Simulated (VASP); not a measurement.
# In in VASP: single point with PBE

Aim: the single point of In with PBE.

All numbers are computed with VASP 6.6.1; they aren't measurements. Logs are shortened: lines on timing, memory, paths and dates and some standing lists are left out, and cuts for length are marked.

### 1 The cell of the first run

The cell holds a sublattice, 1 atom: a = 4.560 Å, b = 4.560 Å, c = 4.560 Å, α = 90.00°, β = 90.00°, γ = 90.00°.

### 2 Single point, PBE

INCAR

```
ALGO = Normal
EDIFF = 1E-6
ENCUT = 400
GGA = PE
GGA_COMPAT = F
ISIF = 2
ISMEAR = 0
LASPH = T
LCHARG = F
LREAL = F
LWAVE = F
NBANDS = 12
NELM = 120
PREC = Accurate
SIGMA = 0.1
```

KPOINTS

```
k-points
0
Gamma
  8 8 8
```

POSCAR

```
In
1.0
    4.5600000000      0.0000000000      0.0000000000
    0.0000000000      4.5600000000      0.0000000000
    0.0000000000      0.0000000000      4.5600000000
In
1
Direct
    0.0000000000      0.0000000000      0.0000000000
```

Potentials or basis: VASP PAW PBE potentials, release 64 (In_d).

Run with:

```bash
$ cat potpaw_PBE.64/In_d/POTCAR > POTCAR
$ mpirun -np 1 vasp_std > vasp.out
```

OUTCAR:

```text
EDIFF = 1E-6
   ENCUT = 400
   GGA = PE
   ISIF = 2
   ISMEAR = 0
   LASPH = T
   LREAL = F
   NELM = 120
   PREC = Accurate

 ion  position               nearest neighbor table
   1  0.000  0.000  0.000-

  LATTYP: Found a simple cubic cell.
 ALAT       =     4.5600000000

  Lattice vectors:

 A1 = (   4.5600000000,   0.0000000000,   0.0000000000)
 A2 = (   0.0000000000,   4.5600000000,   0.0000000000)
 A3 = (   0.0000000000,   0.0000000000,   4.5600000000)

Analysis of symmetry for initial positions (statically):
=====================================================================
 Subroutine PRICEL returns:
 Original cell was already a primitive cell.

 Routine SETGRP: Setting up the symmetry group for a
 simple cubic supercell.

 Subroutine GETGRP returns: Found 48 space group operations
 (whereof 48 operations were pure point group operations)
 out of a pool of 48 trial point group operations.

The static configuration has the point symmetry O_h .

Analysis of symmetry for dynamics (positions and initial velocities):
=====================================================================
 Subroutine PRICEL returns:
 Original cell was already a primitive cell.

 Routine SETGRP: Setting up the symmetry group for a
 simple cubic supercell.

 Subroutine GETGRP returns: Found 48 space group operations
 (whereof 48 operations were pure point group operations)
 out of a pool of 48 trial point group operations.

The dynamic configuration has the point symmetry O_h .

 Subroutine INISYM returns: Found 48 space group operations
 (whereof 48 operations are pure point group operations),
 and found     1 'primitive' translations

----------------------------------------------------------------------------------------

                                     Primitive cell

  volume of cell :      94.8188

  direct lattice vectors                    reciprocal lattice vectors
     4.560000000  0.000000000  0.000000000     0.219298246  0.000000000  0.000000000
     0.000000000  4.560000000  0.000000000     0.000000000  0.219298246  0.000000000
     0.000000000  0.000000000  4.560000000     0.000000000  0.000000000  0.219298246

  length of vectors
     4.560000000  4.560000000  4.560000000     0.219298246  0.219298246  0.219298246

  position of ions in fractional coordinates (direct lattice)
     0.000000000  0.000000000  0.000000000

  ion indices of the primitive-cell ions
   primitive index   ion index
                 1           1

----------------------------------------------------------------------------------------

 KPOINTS: k-points

Automatic generation of k-mesh.
 Grid dimensions read from file:
 generate k-points for:    8    8    8

 Generating k-lattice:

  Cartesian coordinates                     Fractional coordinates (reciprocal lattice)
     0.027412281  0.000000000  0.000000000     0.125000000  0.000000000  0.000000000
     0.000000000  0.027412281  0.000000000     0.000000000  0.125000000  0.000000000
     0.000000000  0.000000000  0.027412281     0.000000000  0.000000000  0.125000000

  Length of vectors
     0.027412281  0.027412281  0.027412281

  Shift w.r.t. Gamma in fractional coordinates (k-lattice)
     0.000000000  0.000000000  0.000000000

 Subroutine IBZKPT returns following result:
 ===========================================

 Found     35 irreducible k-points:

 Following reciprocal coordinates:
            Coordinates               Weight
  0.000000  0.000000  0.000000      1.000000
  0.125000  0.000000  0.000000      6.000000
  0.250000  0.000000  0.000000      6.000000
  0.375000  0.000000  0.000000      6.000000
  0.500000  0.000000  0.000000      3.000000
  0.125000  0.125000  0.000000     12.000000
[... 16 lines left out ...]
  0.375000  0.375000  0.125000     24.000000
  0.500000  0.375000  0.125000     24.000000
 [... further k-points ...]
   k-points           NKPTS =     35   k-points in BZ     NKDIM =     35   number of bands    NBANDS=     12
   number of dos      NEDOS =    301   number of ions     NIONS =      1
   total plane-waves  NPLWV =  27000
   dimension x,y,z NGX =    30 NGY =   30 NGZ =   30
   dimension x,y,z NGXF=    60 NGYF=   60 NGZF=   60
   ions per type =               1
   NGX,Y,Z   is equivalent  to a cutoff of  10.94, 10.94, 10.94 a.u.
   NGXF,Y,Z  is equivalent  to a cutoff of  21.87, 21.87, 21.87 a.u.
 SYSTEM =  unknown system
   PREC   = accura    normal or accurate (medium, high low for compatibility)
   ISTART =      0    job   : 0-new  1-cont  2-samecut
   ICHARG =      2    charge: 1-file 2-atom 10-const
   ISPIN  =      1    spin polarized calculation?
   LNONCOLLINEAR =      F non collinear calculations
   LSORBIT =      F    spin-orbit coupling
   LASPH  =      T    aspherical Exc in radial PAW
   ENCUT  =  400.0 eV  29.40 Ry    5.42 a.u.   7.44  7.44  7.44*2*pi/ulx,y,z
   NELM   =    120;   NELMIN=  2; NELMDL= -5     # of ELM steps
   EDIFF  = 0.1E-05   stopping-criterion for ELM
   LREAL  =      F    real-space projection
   EDIFFG = 0.1E-04   stopping-criterion for IOM
   NSW    =      0    number of steps for IOM
   IBRION =     -1    ionic relax: 0-MD 1-quasi-New 2-CG
   NFREE  =      0    steps in history (QN), initial steepest desc. (CG)
   ISIF   =      2    stress and relaxation
   ISYM   =      2    0-nonsym 1-usesym 2-fastsym
   POTIM  = 0.5000    time-step for ionic-motion
   TEBEG  =    0.0;   TEEND  =   0.0 temperature during run
   PSTRESS=    0.0 pullay stress
   NELECT =      13.0000    total number of electrons
   NUPDOWN=      -1.0000    fix difference up-down
   EMIN   =  10.00;   EMAX   =-10.00  energy-range for DOS
   EFERMI =   0.00;   METHOD = LEGACY
   ISMEAR =     0;   SIGMA  =   0.10  broadening in eV -4-tet -1-fermi 0-gaus
   EFERMI_NEDOS =   21; number of points for ismear=-14 and -15
   IALGO  =     38    algorithm
   IMIX   =      4    mixing-type and parameters
     AMIX     =   0.40;   BMIX     =  1.00
     AMIX_MAG =   1.60;   BMIX_MAG =  1.00
  volume/ion in A,a.u.               =      94.82       639.87
  Fermi-wavevector in a.u.,A,eV,Ry     =   0.844159  1.595230  9.695580  0.712605
  Thomas-Fermi vector in A             =   1.959143
   LORBIT       =      0    0 simple, 1 ext, 2 COOP (PROOUT), +10 PAW based schemes
   GGA     = PE    functional components
   LHFCALC =     F    Hartree Fock is set to
   AEXX    =    0.0000 exact exchange contribution
   IVDW    =     0    specifies the selected vdW correction
   LEPSILON=     F    determine dielectric tensor
   LRPA    =     F    only Hartree local field effects (RPA)
 non-spin polarized calculation
 Gauss-broadening in eV      SIGMA  =   0.10
  energy-cutoff  :      400.00
  volume of cell :       94.82
 maximum number of plane-waves:      1751
 NGX is ok and might be reduce to    30
   NGX = 15   NGY = 15   NGZ = 15

 number of electron      13.0000026 magnetization

 Free energy of the ion-electron system (eV)
  ---------------------------------------------------
  ext. energy  EPLUGINS =         0.00000000
  ---------------------------------------------------
  free energy    TOTEN  =        -1.19569243 eV

  energy without entropy =       -1.18749282  energy(sigma->0) =       -1.19159263

 E-fermi :  -0.0800     XC(G=0):  -5.3777

 val. band max:       -0.1486805614   @ k =   0.5000   0.5000   0.0000
 cond. band min:      -0.0728024253   @ k =   0.5000   0.5000   0.1250
 fundamental gap:      0.0758781361
 Fermi energy:        -0.0800022953

 k-point     1 :       0.0000    0.0000    0.0000
  band No.  band energies     occupation
      1     -15.4076      2.00000
      2     -15.4076      2.00000
      3     -15.3906      2.00000
      4     -15.3906      2.00000
      5     -15.3906      2.00000
      6      -5.6781      2.00000
      7       2.2195      0.00000
      8       2.2195      0.00000
      9       2.2195      0.00000
     10       3.5344      0.00000
     11       5.3437      0.00000
     12       5.3437      0.00000

 k-point     2 :       0.1250    0.0000    0.0000
  band No.  band energies     occupation
      1     -15.4075      2.00000
      2     -15.4053      2.00000
      3     -15.3912      2.00000
      4     -15.3912      2.00000
      5     -15.3906      2.00000
      6      -5.6125      2.00000
      7       1.3930      0.00000
      8       2.2832      0.00000
      9       2.2832      0.00000
     10       3.9618      0.00000
     11       5.4397      0.00000
     12       6.0529      0.00000

 k-point     3 :       0.2500    0.0000    0.0000
  band No.  band energies     occupation
      1     -15.4073      2.00000
      2     -15.3998      2.00000
      3     -15.3926      2.00000
      4     -15.3926      2.00000
      5     -15.3905      2.00000
      6      -5.4375      2.00000
      7       0.2535      0.00000
      8       2.4501      0.00000
      9       2.4501      0.00000
     10       4.4254      0.00000
     11       5.7185      0.00000
     12       7.2756      0.00000
[... 286 lines left out ...]
 k-point    23 :       0.3750    0.3750    0.1250
  band No.  band energies     occupation
      1     -15.3982      2.00000
      2     -15.3978      2.00000
      3     -15.3944      2.00000
      4     -15.3944      2.00000
      5     -15.3873      2.00000
      6      -4.7455      2.00000
      7       0.0313      0.11549
      8       0.1429      0.00162
      9       2.3956      0.00000
     10       3.8271      0.00000
     11       6.5294      0.00000
     12       7.0262      0.00000

 k-point    24 :       0.5000    0.3750    0.1250
  band No.  band energies     occupation
      1     -15.3985      2.00000
      2     -15.3977      2.00000
      3     -15.3950      2.00000
      4     -15.3943      2.00000
      5     -15.3854      2.00000
      6      -4.6540      2.00000
      7      -0.2199      1.95209
      8       0.2305      0.00001
      9       2.4942      0.00000
     10       3.4812      0.00000
     11       6.5709      0.00000
     12       6.9507      0.00000

 [... further k-points ...]
[... 5 lines left out ...]
  --------------------------------------------------------------------------------------
  -------------------------------------------------------------------------------------
  Total       -1.1753086     -1.1753086     -1.1753086      0.0000000      0.0000000     -0.0000000
  in kB      -19.8594850    -19.8594850    -19.8594850      0.0000000      0.0000000     -0.0000000
  external PRESSURE =     -19.8594850 kB  Pullay stress =       0.0000000 kB

 VOLUME and BASIS-vectors are now :
 -----------------------------------------------------------------------------
  energy-cutoff  :      400.00
  volume of cell :       94.82
      direct lattice vectors                 reciprocal lattice vectors
     4.560000000  0.000000000  0.000000000     0.219298246  0.000000000  0.000000000
     0.000000000  4.560000000  0.000000000     0.000000000  0.219298246  0.000000000
     0.000000000  0.000000000  4.560000000     0.000000000  0.000000000  0.219298246

 POSITION                                       TOTAL-FORCE (eV/Angst)
 -----------------------------------------------------------------------------------
      0.00000      0.00000      0.00000         0.000000      0.000000      0.000000
 -----------------------------------------------------------------------------------
    total drift:                                0.000000      0.000000     -0.000000

  FREE ENERGIE OF THE ION-ELECTRON SYSTEM (eV)
  ---------------------------------------------------
  free  energy   TOTEN  =        -1.1956924281 eV

  energy  without entropy=       -1.1874928249  energy(sigma->0) =       -1.19159263
```

Wall time 22 s (1 thread of Intel Xeon Platinum 8488C (Sapphire Rapids), shared host); peak memory 0.17 GiB.

What came out:

```
Free energy : -1.1957 eV
Pressure    : -2.0 GPa
```

Caveat: spin-orbit coupling is left out, which moves the levels of the heavy elements.
